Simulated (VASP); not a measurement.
# Ga2S (F-43m) in VASP: relaxation of cell and atoms with PBE

Aim: the relaxation of cell and atoms of Ga2S with PBE.

All numbers are computed with VASP 6.6.1; they aren't measurements. Logs are shortened: lines on timing, memory, paths and dates and some standing lists are left out, and cuts for length are marked.

## Step 1: The cell of the first run

Symmetry: F-43m, No. 216, cubic system. The conventional cell has a = 6.602 Å, b = 6.602 Å, c = 6.602 Å, α = 90.00°, β = 90.00°, γ = 90.00°. Ga (site symmetry -43m) has 4 Ga at 2.86 Å and 4 S at 2.86 Å within 3.8 Å. Within 3.8 Å of Ga (site symmetry -43m) lie 4 Ga at 2.86 Å and 6 S at 3.30 Å. Within 3.8 Å of S (site symmetry -43m) lie 10 Ga at 2.86 to 3.30 Å.

The cell was generated, and may not be a known phase.

## Step 2: Relaxation of cell and atoms, PBE

File INCAR:

```
PREC = Accurate
ENCUT = 500
EDIFF = 1E-7
ISMEAR = 0
SIGMA = 0.15
LREAL = False
LASPH = True
NELM = 120
ALGO = Normal
ISIF = 3
LWAVE = False
LCHARG = False
GGA = PE
IBRION = 2
NSW = 36
EDIFFG = -0.08
GGA_COMPAT = False
NELMIN = 4
```

File KPOINTS:

```
Automatic mesh
0
Gamma
  4 4 4
```

File POSCAR:

```
Ga2S
1.0
    0.0000000000      3.3010659700      3.3010659700
    3.3010659700      0.0000000000      3.3010659700
    3.3010659700      3.3010659700      0.0000000000
Ga S
2 1
Direct
    0.0000000000      0.0000000000      0.0000000000
    0.2500000000      0.2500000000      0.2500000000
    0.7500000000      0.7500000000      0.7500000000
```

Potentials or basis: VASP PAW PBE potentials, release 64 (Ga_d, S).

Command:

```
cat potpaw_PBE.64/Ga_d/POTCAR potpaw_PBE.64/S/POTCAR > POTCAR
mpirun -np 1 vasp_std > vasp.out
```

OUTCAR:

```text
PREC = Accurate
   ENCUT = 500
   EDIFF = 1E-7
   ISMEAR = 0
   LREAL = False
   LASPH = True
   NELM = 120
   ISIF = 3
   GGA = PE
   IBRION = 2
   NSW = 36
   EDIFFG = -0.08
   NELMIN = 4

 ion  position               nearest neighbor table
   1  0.000  0.000  0.000-   2 2.86   2 2.86   2 2.86   2 2.86
   2  0.250  0.250  0.250-   1 2.86   1 2.86   1 2.86   1 2.86
   3  0.750  0.750  0.750-

  LATTYP: Found a face centered cubic cell.
 ALAT       =     6.6021319400

  Lattice vectors:

 A1 = (   0.0000000000,   3.3010659700,   3.3010659700)
 A2 = (   3.3010659700,   0.0000000000,   3.3010659700)
 A3 = (   3.3010659700,   3.3010659700,   0.0000000000)

Analysis of symmetry for initial positions (statically):
=====================================================================
 Subroutine PRICEL returns:
 Original cell was already a primitive cell.

 Routine SETGRP: Setting up the symmetry group for a
 face centered cubic supercell.

 Subroutine GETGRP returns: Found 24 space group operations
 (whereof 24 operations were pure point group operations)
 out of a pool of 48 trial point group operations.

The static configuration has the point symmetry T_d .

Analysis of symmetry for dynamics (positions and initial velocities):
=====================================================================
 Subroutine PRICEL returns:
 Original cell was already a primitive cell.

 Routine SETGRP: Setting up the symmetry group for a
 face centered cubic supercell.

 Subroutine GETGRP returns: Found 24 space group operations
 (whereof 24 operations were pure point group operations)
 out of a pool of 48 trial point group operations.

The dynamic configuration has the point symmetry T_d .

 Subroutine INISYM returns: Found 24 space group operations
 (whereof 24 operations are pure point group operations),
 and found     1 'primitive' translations

----------------------------------------------------------------------------------------

                                     Primitive cell

  volume of cell :      71.9437

  direct lattice vectors                    reciprocal lattice vectors
     0.000000000  3.301065970  3.301065970    -0.151466225  0.151466225  0.151466225
     3.301065970  0.000000000  3.301065970     0.151466225 -0.151466225  0.151466225
     3.301065970  3.301065970  0.000000000     0.151466225  0.151466225 -0.151466225

  length of vectors
     4.668412265  4.668412265  4.668412265     0.262347197  0.262347197  0.262347197

  position of ions in fractional coordinates (direct lattice)
     0.000000000  0.000000000  0.000000000
     0.250000000  0.250000000  0.250000000
     0.750000000  0.750000000  0.750000000

  ion indices of the primitive-cell ions
   primitive index   ion index
                 1           1
                 2           2
                 3           3

----------------------------------------------------------------------------------------

 KPOINTS: Automatic mesh

Automatic generation of k-mesh.
 Grid dimensions read from file:
 generate k-points for:    4    4    4

 Generating k-lattice:

  Cartesian coordinates                     Fractional coordinates (reciprocal lattice)
    -0.037866556  0.037866556  0.037866556     0.250000000  0.000000000  0.000000000
     0.037866556 -0.037866556  0.037866556     0.000000000  0.250000000  0.000000000
     0.037866556  0.037866556 -0.037866556     0.000000000  0.000000000  0.250000000

  Length of vectors
[... 37 lines left out ...]
   NELM   =    120;   NELMIN=  4; NELMDL= -5     # of ELM steps
   EDIFF  = 0.1E-06   stopping-criterion for ELM
   LREAL  =      F    real-space projection
   EDIFFG = -.8E-01   stopping-criterion for IOM
   NSW    =     36    number of steps for IOM
   IBRION =      2    ionic relax: 0-MD 1-quasi-New 2-CG
   NFREE  =      1    steps in history (QN), initial steepest desc. (CG)
   ISIF   =      3    stress and relaxation
   ISYM   =      2    0-nonsym 1-usesym 2-fastsym
   POTIM  = 0.5000    time-step for ionic-motion
   TEBEG  =    0.0;   TEEND  =   0.0 temperature during run
   PSTRESS=    0.0 pullay stress
   NELECT =      32.0000    total number of electrons
   NUPDOWN=      -1.0000    fix difference up-down
   EMIN   =  10.00;   EMAX   =-10.00  energy-range for DOS
   EFERMI =   0.00;   METHOD = LEGACY
   ISMEAR =     0;   SIGMA  =   0.15  broadening in eV -4-tet -1-fermi 0-gaus
   EFERMI_NEDOS =   21; number of points for ismear=-14 and -15
   IALGO  =     38    algorithm
   IMIX   =      4    mixing-type and parameters
     AMIX     =   0.40;   BMIX     =  1.00
     AMIX_MAG =   1.60;   BMIX_MAG =  1.00
  volume/ion in A,a.u.               =      23.98       161.83
  Fermi-wavevector in a.u.,A,eV,Ry     =   1.249666  2.361526 21.247744  1.561665
  Thomas-Fermi vector in A             =   2.383696
   LORBIT       =      0    0 simple, 1 ext, 2 COOP (PROOUT), +10 PAW based schemes
   GGA     = PE    functional components
   LHFCALC =     F    Hartree Fock is set to
   AEXX    =    0.0000 exact exchange contribution
   IVDW    =     0    specifies the selected vdW correction
   LEPSILON=     F    determine dielectric tensor
   LRPA    =     F    only Hartree local field effects (RPA)
 conjugate gradient relaxation of ions
 non-spin polarized calculation
 Gauss-broadening in eV      SIGMA  =   0.15
  energy-cutoff  :      500.00
  volume of cell :       71.94
 maximum number of plane-waves:      1850
 NGX is ok and might be reduce to    36

--------------------------------------- Ionic step        1  -------------------------------------------

 number of electron      32.0000002 magnetization

 Free energy of the ion-electron system (eV)
  ---------------------------------------------------
  ext. energy  EPLUGINS =         0.00000000
  ---------------------------------------------------
  free energy    TOTEN  =        -9.70412304 eV

  energy without entropy =       -9.68738376  energy(sigma->0) =       -9.69575340

------------------------ aborting loop because EDIFF is reached ----------------------------------------

  FORCE on cell =-STRESS in cart. coord.  units (eV):
  Direction    XX          YY          ZZ          XY          YZ          ZX
  --------------------------------------------------------------------------------------
  -------------------------------------------------------------------------------------
  Total       -0.4066850     -0.4066850     -0.4066850      0.0000000     -0.0000000      0.0000000
  in kB       -9.0568291     -9.0568291     -9.0568291      0.0000000     -0.0000000      0.0000000
  external PRESSURE =      -9.0568291 kB  Pullay stress =       0.0000000 kB

 VOLUME and BASIS-vectors are now :
 -----------------------------------------------------------------------------
  energy-cutoff  :      500.00
  volume of cell :       71.94
      direct lattice vectors                 reciprocal lattice vectors
     0.000000000  3.301065970  3.301065970    -0.151466225  0.151466225  0.151466225
     3.301065970  0.000000000  3.301065970     0.151466225 -0.151466225  0.151466225
     3.301065970  3.301065970  0.000000000     0.151466225  0.151466225 -0.151466225

 POSITION                                       TOTAL-FORCE (eV/Angst)
 -----------------------------------------------------------------------------------
      0.00000      0.00000      0.00000        -0.000000     -0.000000     -0.000000
      1.65053      1.65053      1.65053         0.000000      0.000000      0.000000
      4.95160      4.95160      4.95160         0.000000      0.000000      0.000000
 -----------------------------------------------------------------------------------
    total drift:                               -0.000000     -0.000000      0.000000

  FREE ENERGIE OF THE ION-ELECTRON SYSTEM (eV)
  ---------------------------------------------------
  free  energy   TOTEN  =        -9.7041230359 eV

  energy  without entropy=       -9.6873837581  energy(sigma->0) =       -9.69575340

--------------------------------------- Ionic step        2  -------------------------------------------

 number of electron      31.9999983 magnetization

 Free energy of the ion-electron system (eV)
  ---------------------------------------------------
  ext. energy  EPLUGINS =         0.00000000
  ---------------------------------------------------
  free energy    TOTEN  =        -9.70976348 eV

  energy without entropy =       -9.69396936  energy(sigma->0) =       -9.70186642

 E-fermi :   3.7213     XC(G=0):  -9.4602

 val. band max:        3.6653334552   @ k =  -0.2500   0.5000   0.2500
 cond. band min:       3.7431534900   @ k =  -0.2500   0.5000   0.2500
 fundamental gap:      0.0778200348
 Fermi energy:         3.7213205500

 k-point     1 :       0.0000    0.0000    0.0000
  band No.  band energies     occupation
      1     -11.4238      2.00000
      2     -11.4238      2.00000
      3     -11.4238      2.00000
      4     -11.4029      2.00000
      5     -11.4029      2.00000
      6     -11.1362      2.00000
[... 173 lines left out ...]
     19       7.8361      0.00000
     20       8.5324      0.00000

------------------------ aborting loop because EDIFF is reached ----------------------------------------

  FORCE on cell =-STRESS in cart. coord.  units (eV):
  Direction    XX          YY          ZZ          XY          YZ          ZX
  --------------------------------------------------------------------------------------
  -------------------------------------------------------------------------------------
  Total       -0.1787559     -0.1787559     -0.1787559      0.0000000      0.0000000      0.0000000
  in kB       -4.0600088     -4.0600088     -4.0600088      0.0000000      0.0000000      0.0000000
  external PRESSURE =      -4.0600088 kB  Pullay stress =       0.0000000 kB

 VOLUME and BASIS-vectors are now :
 -----------------------------------------------------------------------------
  energy-cutoff  :      500.00
  volume of cell :       70.54
      direct lattice vectors                 reciprocal lattice vectors
     0.000000000  3.279477477  3.279477477    -0.152463313  0.152463313  0.152463313
     3.279477477 -0.000000000  3.279477477     0.152463313 -0.152463313  0.152463313
     3.279477477  3.279477477 -0.000000000     0.152463313  0.152463313 -0.152463313

 POSITION                                       TOTAL-FORCE (eV/Angst)
 -----------------------------------------------------------------------------------
      6.55895      6.55895      6.55895        -0.000000     -0.000000     -0.000000
      1.63974      1.63974      1.63974         0.000000     -0.000000     -0.000000
      4.91922      4.91922      4.91922         0.000000      0.000000      0.000000
 -----------------------------------------------------------------------------------
    total drift:                               -0.000000     -0.000000      0.000000

  FREE ENERGIE OF THE ION-ELECTRON SYSTEM (eV)
  ---------------------------------------------------
  free  energy   TOTEN  =        -9.7097634775 eV

  energy  without entropy=       -9.6939693591  energy(sigma->0) =       -9.70186642

 reached required accuracy - stopping structural energy minimisation
```

It took 33 s on 1 thread of Intel Xeon 8481C, shared host; peak memory 0.21 GiB.

Results:

| Quantity | Value |
| --- | --- |
| Free energy | -9.7098 eV |
| Relaxed volume | 23.51 Å³/atom |
| Relaxed cell | a = 4.638 Å, b = 4.638 Å, c = 4.638 Å, α = 60.00°, β = 60.00°, γ = 60.00° |
| Space group after relaxing (to 0.1 Å) | F-43m (No. 216) |
| Energy gained by relaxing | 1.9 meV/atom |
| Ionic steps | 2 |
| Pressure after relaxing | -0.4 GPa |
| Band gap on the k mesh | zero (bands 16 and 17 overlap by 0.04 eV) |

Step by step:
| step | energy change (eV) | largest force (eV/Å) | pressure (GPa) | volume (Å³) |
| --- | --- | --- | --- | --- |
| 1 | 0.0000 | 0.0000 | -0.91 | 71.94 |
| 2 | -0.0056 | 0.0000 | -0.41 | 70.54 |

Final structure:
```xyz
3
Lattice="0.0000 3.2795 3.2795 3.2795 0.0000 3.2795 3.2795 3.2795 0.0000" Properties=species:S:1:pos:R:3 pbc="T T T"
Ga    6.5590    6.5590    6.5590
Ga    1.6397    1.6397    1.6397
S     4.9192    4.9192    4.9192
```

Caveat: the k points lie up to 0.41 Å⁻¹ apart in the final cell.

The gap in the log of VASP goes by the Fermi energy; the results here count the filled bands.